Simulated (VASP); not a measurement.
**Re: single point with PBE**

Re, a sheet with vacuum:

```
Re
1.0
     2.74419    0.00000    0.00000
    -1.37209    2.37654    0.00000
     0.00000    0.00000   27.20626
Re
2
Cartesian
  0.0000 0.0000 9.1326
  0.0000 0.0000 6.8674
```

The cell was generated, and may not be a known phase.

```
Program             : VASP 6.6.1
Task                : single point
Functional          : PBE
Potentials or basis : VASP PAW PBE potentials, release 64 (Re)
Cutoff              : 520 eV
k mesh              : 6 × 6 × 1
Occupations         : gaussian, width 0.1 eV
Spin                : collinear spin
Starting moments    : [1.0, 1.0] μB
```

```yaml
Largest_force: 0.477 eV/Å
Band_gap_on_the_k_mesh: zero (filled and empty bands overlap)
Net_moment: 0.00 μB per cell
Valence_electrons_inside_the_program's_atomic_spheres: Re 6.08
```

Forces on the atoms (eV/Å):
```
Re   0.000  0.000 -0.477
Re   0.000  0.000  0.477
```

Levels at points of the mesh, in eV from the Fermi level:
Spin up:
| k point | band 4 | band 5 | band 6 | band 7 | band 8 | band 9 | band 10 | band 11 |
| --- | --- | --- | --- | --- | --- | --- | --- | --- |
| (0.00, 0.00, 0.00) | -1.34 | -1.34 | -0.45 | -0.45 | -0.26 | 0.39 | 0.39 | 0.55 |
| (0.50, 0.00, 0.00) | -2.72 | -1.01 | -0.81 | 1.62 | 2.93 | 3.36 | 4.27 | 4.76 |
Spin down:
```
           k point  band 5  band 6  band 7  band 8  band 9  band 10
(0.00, 0.00, 0.00)   -1.34   -0.45   -0.45   -0.26    0.39     0.39
(0.50, 0.00, 0.00)   -1.01   -0.81    1.62    2.93    3.36     4.27
```

Wall time 2.7 min on 1 thread of Intel Xeon 8481C, on a shared host, peak memory 0.34 GiB.

Caveat: the k points lie up to 0.44 Å⁻¹ apart, too coarse for converged energies and pressures of a metal; spin-orbit coupling is left out, which moves the levels of the heavy elements.
